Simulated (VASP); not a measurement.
# CdF2 in VASP: further runs

The runs below take CdF2 through single point, with LDA, PBEsol, PBE.

Everything below comes from runs of VASP 6.6.1. Logs are shortened: lines on timing, memory, paths and dates and some standing lists are left out, and cuts for length are marked.

## 1. The cell of the first run

The cell holds a slab with vacuum, 3 atoms: a = 3.441 Å, b = 3.441 Å, c = 28.255 Å, α = 90.00°, β = 90.00°, γ = 120.00°.

## 2. Single point, LDA

Input file INCAR:

```
PREC     = Accurate       # precision mode
ENCUT    = 520            # plane-wave cutoff, eV
EDIFF    = 1E-7           # SCF threshold, eV
ISMEAR   = -1             # smearing method
SIGMA    = 0.02           # smearing width, eV
LREAL    = False          # projectors in reciprocal space
LASPH    = True           # aspherical terms in the spheres
NELM     = 60             # most SCF steps
ALGO     = Normal         # electronic algorithm
ISIF     = 2              # what is computed and relaxed
LWAVE    = False          # write WAVECAR
LCHARG   = False          # write CHGCAR
LDIPOL   = True         
IDIPOL   = 3            
DIPOL    = 0.5 0.5 0.319
NBANDS   = 20             # bands
```

Input file KPOINTS:

```
regular mesh
0
Gamma
  12 12 1
```

Input file POSCAR:

```
CdF2
1.0
    3.4405001824      0.0000000000      0.0000000000
   -1.7202500912      2.9795605597      0.0000000000
    0.0000000000      0.0000000000     28.2548392816
Cd F
1 2
Direct
    0.0000000000      0.0000000000      0.3185295061
    0.3333333333      0.6666666667      0.3529365482
    0.6666666667      0.3333333333      0.2841224640
```

Potentials or basis: VASP PAW LDA potentials, release 64 (Cd, F).

Launch:

```console
> cat potpaw_LDA.64/Cd/POTCAR potpaw_LDA.64/F/POTCAR > POTCAR
> mpirun -np 1 vasp_std > vasp.out
```

OUTCAR:

```text
PREC = Accurate
   ENCUT = 520
   EDIFF = 1E-7
   ISMEAR = -1
   LREAL = False
   LASPH = True
   NELM = 60
   ISIF = 2

 ion  position               nearest neighbor table
   1  0.000  0.000  0.319-   2 2.21   3 2.21   3 2.21   2 2.21   3 2.21   2 2.21
   2  0.333  0.667  0.353-   1 2.21   1 2.21   1 2.21
   3  0.667  0.333  0.284-   1 2.21   1 2.21   1 2.21

  LATTYP: Found a hexagonal cell.
 ALAT       =     3.4405001824
 C/A-ratio  =     8.2124219688

  Lattice vectors:

 A1 = (   3.4405001824,   0.0000000000,   0.0000000000)
 A2 = (  -1.7202500912,   2.9795605597,   0.0000000000)
 A3 = (   0.0000000000,   0.0000000000,  28.2548392816)

Analysis of symmetry for initial positions (statically):
=====================================================================
 Subroutine PRICEL returns:
 Original cell was already a primitive cell.

 Routine SETGRP: Setting up the symmetry group for a
 hexagonal supercell.

 Subroutine GETGRP returns: Found 12 space group operations
 (whereof  6 operations were pure point group operations)
 out of a pool of 24 trial point group operations.

The static configuration has the point symmetry C_3v.
 The point group associated with its full space group is D_3d.

Analysis of symmetry for dynamics (positions and initial velocities):
=====================================================================
 Subroutine PRICEL returns:
 Original cell was already a primitive cell.

 Routine SETGRP: Setting up the symmetry group for a
 hexagonal supercell.

 Subroutine GETGRP returns: Found 12 space group operations
 (whereof  6 operations were pure point group operations)
 out of a pool of 24 trial point group operations.

The dynamic configuration has the point symmetry C_3v.
 The point group associated with its full space group is D_3d.

 Subroutine INISYM returns: Found 12 space group operations
 (whereof  6 operations are pure point group operations),
 and found     1 'primitive' translations

----------------------------------------------------------------------------------------

                                     Primitive cell

  volume of cell :     289.6454

  direct lattice vectors                    reciprocal lattice vectors
     3.440500182  0.000000000  0.000000000     0.290655413  0.167809981  0.000000000
    -1.720250091  2.979560560  0.000000000     0.000000000  0.335619961  0.000000000
     0.000000000  0.000000000 28.254839282     0.000000000  0.000000000  0.035392167

  length of vectors
     3.440500182  3.440500182 28.254839282     0.335619961  0.335619961  0.035392167

  position of ions in fractional coordinates (direct lattice)
     0.000000000  0.000000000  0.318529506
     0.333333333  0.666666667  0.352936548
     0.666666667  0.333333333  0.284122464

  ion indices of the primitive-cell ions
   primitive index   ion index
                 1           1
                 2           2
                 3           3

----------------------------------------------------------------------------------------

 KPOINTS: regular mesh

Automatic generation of k-mesh.
 Grid dimensions read from file:
 generate k-points for:   12   12    1

 Generating k-lattice:

  Cartesian coordinates                     Fractional coordinates (reciprocal lattice)
     0.024221284  0.013984165  0.000000000     0.083333333 -0.000000000  0.000000000
     0.000000000  0.027968330  0.000000000     0.000000000  0.083333333  0.000000000
     0.000000000  0.000000000  0.035392167     0.000000000  0.000000000  1.000000000

  Length of vectors
     0.027968330  0.027968330  0.035392167

  Shift w.r.t. Gamma in fractional coordinates (k-lattice)
     0.000000000  0.000000000  0.000000000

 Subroutine IBZKPT returns following result:
 ===========================================

 Found     19 irreducible k-points:

 Following reciprocal coordinates:
            Coordinates               Weight
  0.000000  0.000000  0.000000      1.000000
  0.083333  0.000000  0.000000      6.000000
  0.166667 -0.000000  0.000000      6.000000
  0.250000 -0.000000  0.000000      6.000000
  0.333333 -0.000000  0.000000      6.000000
  0.416667  0.000000  0.000000      6.000000
[... 11 lines left out ...]
  0.333333  0.250000  0.000000     12.000000
  0.333333  0.333333  0.000000      2.000000
   k-points           NKPTS =     19   k-points in BZ     NKDIM =     19   number of bands    NBANDS=     20
   number of dos      NEDOS =    301   number of ions     NIONS =      3
   total plane-waves  NPLWV = 164640
   dimension x,y,z NGX =    28 NGY =   28 NGZ =  210
   dimension x,y,z NGXF=    56 NGYF=   56 NGZF=  420
   ions per type =               1   2
   NGX,Y,Z   is equivalent  to a cutoff of  13.53, 13.53, 12.36 a.u.
   NGXF,Y,Z  is equivalent  to a cutoff of  27.06, 27.06, 24.71 a.u.
 SYSTEM =  unknown system
   PREC   = accura    normal or accurate (medium, high low for compatibility)
   ISTART =      0    job   : 0-new  1-cont  2-samecut
   ICHARG =      2    charge: 1-file 2-atom 10-const
   ISPIN  =      1    spin polarized calculation?
   LNONCOLLINEAR =      F non collinear calculations
   LSORBIT =      F    spin-orbit coupling
   LASPH  =      T    aspherical Exc in radial PAW
   ENCUT  =  520.0 eV  38.22 Ry    6.18 a.u.   6.40  6.40 52.54*2*pi/ulx,y,z
   NELM   =     60;   NELMIN=  2; NELMDL= -5     # of ELM steps
   EDIFF  = 0.1E-06   stopping-criterion for ELM
   LREAL  =      F    real-space projection
   EDIFFG = 0.1E-05   stopping-criterion for IOM
   NSW    =      0    number of steps for IOM
   IBRION =     -1    ionic relax: 0-MD 1-quasi-New 2-CG
   NFREE  =      0    steps in history (QN), initial steepest desc. (CG)
   ISIF   =      2    stress and relaxation
   ISYM   =      2    0-nonsym 1-usesym 2-fastsym
   POTIM  = 0.5000    time-step for ionic-motion
   TEBEG  =    0.0;   TEEND  =   0.0 temperature during run
   PSTRESS=    0.0 pullay stress
   NELECT =      26.0000    total number of electrons
   NUPDOWN=      -1.0000    fix difference up-down
   EMIN   =  10.00;   EMAX   =-10.00  energy-range for DOS
   EFERMI =   0.00;   METHOD = LEGACY
   ISMEAR =    -1;   SIGMA  =   0.02  broadening in eV -4-tet -1-fermi 0-gaus
   EFERMI_NEDOS =   21; number of points for ismear=-14 and -15
   IALGO  =     38    algorithm
   IMIX   =      4    mixing-type and parameters
     AMIX     =   0.40;   BMIX     =  1.00
     AMIX_MAG =   1.60;   BMIX_MAG =  1.00
  volume/ion in A,a.u.               =      96.55       651.54
  Fermi-wavevector in a.u.,A,eV,Ry     =   0.733011  1.385190  7.310477  0.537305
  Thomas-Fermi vector in A             =   1.825615
   LORBIT       =      0    0 simple, 1 ext, 2 COOP (PROOUT), +10 PAW based schemes
   GGA     = CA    functional components
   LHFCALC =     F    Hartree Fock is set to
   AEXX    =    0.0000 exact exchange contribution
   IVDW    =     0    specifies the selected vdW correction
   LEPSILON=     F    determine dielectric tensor
   LRPA    =     F    only Hartree local field effects (RPA)
 non-spin polarized calculation
  energy-cutoff  :      520.00
  volume of cell :      289.65
 maximum number of plane-waves:      7846
 NGX is ok and might be reduce to    28
   NGX = 13   NGY = 13   NGZ =105

 dipolmoment           0.000000      0.000000      0.000000 electrons x Angstroem

 number of electron      26.0000006 magnetization

 dipolmoment           0.000000      0.000000     -0.000003 electrons x Angstroem

 Free energy of the ion-electron system (eV)
  ---------------------------------------------------
  ext. energy  EPLUGINS =         0.00000000
  ---------------------------------------------------
  free energy    TOTEN  =       -12.21331901 eV

  energy without entropy =      -12.21331901  energy(sigma->0) =      -12.21331901

 E-fermi :  -7.4262     XC(G=0):  -1.8477

 val. band max:       -7.8918619468   @ k =   0.0000   0.0000   0.0000
 cond. band min:      -4.1055334495   @ k =   0.0000   0.0000   0.0000
 fundamental gap:      3.7863284973
 Fermi energy:        -7.4261947348

 k-point     1 :       0.0000    0.0000    0.0000
  band No.  band energies     occupation
      1     -28.2714      2.00000
      2     -27.6487      2.00000
      3     -13.7492      2.00000
      4     -13.7492      2.00000
      5     -13.1895      2.00000
      6     -12.3652      2.00000
[... 12 lines left out ...]
     19       1.7866      0.00000
     20       1.9737      0.00000

 k-point     2 :       0.0833    0.0000    0.0000
  band No.  band energies     occupation
      1     -28.2513      2.00000
      2     -27.6585      2.00000
      3     -13.7091      2.00000
      4     -13.7016      2.00000
      5     -13.1528      2.00000
      6     -12.4015      2.00000
[... 12 lines left out ...]
     19       1.9110      0.00000
     20       2.0844      0.00000

 k-point     3 :       0.1667   -0.0000    0.0000
  band No.  band energies     occupation
      1     -28.1953      2.00000
      2     -27.6855      2.00000
      3     -13.6001      2.00000
      4     -13.5656      2.00000
      5     -13.0547      2.00000
      6     -12.4967      2.00000
[... 12 lines left out ...]
     19       2.2805      0.00000
     20       2.4146      0.00000

 k-point     4 :       0.2500   -0.0000    0.0000
  band No.  band energies     occupation
      1     -28.1153      2.00000
      2     -27.7246      2.00000
      3     -13.4599      2.00000
      4     -13.3836      2.00000
      5     -12.9329      2.00000
      6     -12.5823      2.00000
[... 314 lines left out ...]
 k-point    18 :       0.3333    0.2500    0.0000
  band No.  band energies     occupation
      1     -27.8906      2.00000
      2     -27.8462      2.00000
      3     -13.1452      2.00000
      4     -13.0532      2.00000
      5     -12.5698      2.00000
      6     -12.4896      2.00000
[... 12 lines left out ...]
     19       5.1541      0.00000
     20       5.4177      0.00000

 k-point    19 :       0.3333    0.3333    0.0000
  band No.  band energies     occupation
      1     -27.8653      2.00000
      2     -27.8652      2.00000
      3     -13.0524      2.00000
      4     -13.0523      2.00000
      5     -12.4989      2.00000
      6     -12.4989      2.00000
[... 12 lines left out ...]
     19       5.6331      0.00000
     20       5.8946      0.00000

------------------------ aborting loop because EDIFF is reached ----------------------------------------

 vacuum level on the upper side and lower side of the slab       (xc-potential included)        -0.112        -0.113

  FORCE on cell =-STRESS in cart. coord.  units (eV):
  Direction    XX          YY          ZZ          XY          YZ          ZX
  --------------------------------------------------------------------------------------
  -------------------------------------------------------------------------------------
  Total        0.4489493      0.4489493      0.1366177      0.0000000      0.0000000      0.0000000
  in kB        2.4833690      2.4833690      0.7557026      0.0000000      0.0000000      0.0000000
  external PRESSURE =       1.9074802 kB  Pullay stress =       0.0000000 kB

 VOLUME and BASIS-vectors are now :
 -----------------------------------------------------------------------------
  energy-cutoff  :      520.00
  volume of cell :      289.65
      direct lattice vectors                 reciprocal lattice vectors
     3.440500182  0.000000000  0.000000000     0.290655413  0.167809981  0.000000000
    -1.720250091  2.979560560  0.000000000     0.000000000  0.335619961  0.000000000
     0.000000000  0.000000000 28.254839282     0.000000000  0.000000000  0.035392167

 POSITION                                       TOTAL-FORCE (eV/Angst)
 -----------------------------------------------------------------------------------
      0.00000      0.00000      9.00000        -0.000000     -0.000000      0.000000
     -0.00000      1.98637      9.97217        -0.000000      0.000000      0.112980
      1.72025      0.99319      8.02783         0.000000     -0.000000     -0.112980
 -----------------------------------------------------------------------------------
    total drift:                               -0.000000     -0.000000     -0.000505

  FREE ENERGIE OF THE ION-ELECTRON SYSTEM (eV)
  ---------------------------------------------------
  free  energy   TOTEN  =       -12.2133190097 eV

  energy  without entropy=      -12.2133190097  energy(sigma->0) =      -12.21331901

 vacuum level on the upper side and lower side of the slab         0.904         0.903
```

It took 4 min on 1 thread of Oxide Virtual Turin-like, shared host; peak memory 0.33 GiB.

Results:

```
Free energy            : -12.2133 eV
Largest force          : 0.113 eV/Å
Band gap on the k mesh : 3.79 eV
```

Forces on the atoms (eV/Å):
```
Cd   0.000  0.000  0.000
F    0.000  0.000  0.113
F    0.000  0.000 -0.113
```

## 3. Single point, PBEsol

This run uses another cell than the first one.

Input file INCAR:

```
SYSTEM = CdF2
PREC     = Accurate       ! precision mode
ENCUT    = 520            ! plane-wave cutoff, eV
EDIFF    = 1E-6           ! SCF threshold, eV
ISMEAR   = -1             ! smearing method
SIGMA    = 0.02           ! smearing width, eV
LREAL    = .FALSE.        ! projectors in reciprocal space
LASPH    = .TRUE.         ! aspherical terms in the spheres
NELM     = 60             ! most SCF steps
ALGO     = Normal         ! electronic algorithm
ISIF     = 2              ! what is computed and relaxed
LWAVE    = .FALSE.        ! write WAVECAR
LCHARG   = .FALSE.        ! write CHGCAR
LDIPOL   = .TRUE.       
IDIPOL   = 3            
DIPOL    = 0.5 0.5 0.319
GGA      = PS             ! functional
NBANDS   = 20             ! bands
```

Input file KPOINTS:

```
Automatic mesh
0
G
  12 12 1
  0 0 0
```

Input file POSCAR:

```
CdF2
1.0
    3.4905128711      0.0000000000      0.0000000000
   -1.7452564355      3.0228728186      0.0000000000
    0.0000000000      0.0000000000     28.2548392816
Cd F
1 2
Direct
    0.0000000000      0.0000000000      0.3185295061
    0.3333333333      0.6666666667      0.3535002676
    0.6666666667      0.3333333333      0.2835587445
```

Potentials or basis: VASP PAW PBE potentials, release 64 (Cd, F).

Launch:

```console
> cat potpaw_PBE.64/Cd/POTCAR potpaw_PBE.64/F/POTCAR > POTCAR
> mpirun -np 1 vasp_std > vasp.out
```

It took 3.2 min on 1 thread of Oxide Virtual Turin-like, shared host; peak memory 0.43 GiB.

It converged, with:

- Free energy: -11.2764 eV
- Largest force: 0.084 eV/Å
- Band gap on the k mesh: 3.84 eV

Forces on the atoms (eV/Å):
```
Cd   0.000  0.000  0.000
F    0.000  0.000  0.084
F    0.000  0.000 -0.084
```

Levels at points of the mesh, in eV from the valence-band top:
| k point | band 11 | band 12 | band 13 | band 14 | band 15 | band 16 |
| --- | --- | --- | --- | --- | --- | --- |
| (0.00, 0.00, 0.00) | -1.01 | 0.00 | 0.00 | 3.84 | 7.25 | 8.61 |
| (0.50, 0.00, 0.00) | -1.23 | -0.39 | -0.05 | 7.55 | 9.29 | 10.58 |

Caveat: the PAW data sets were made with another functional, which shifts forces and pressure a little.

[end of part 1 of 2]
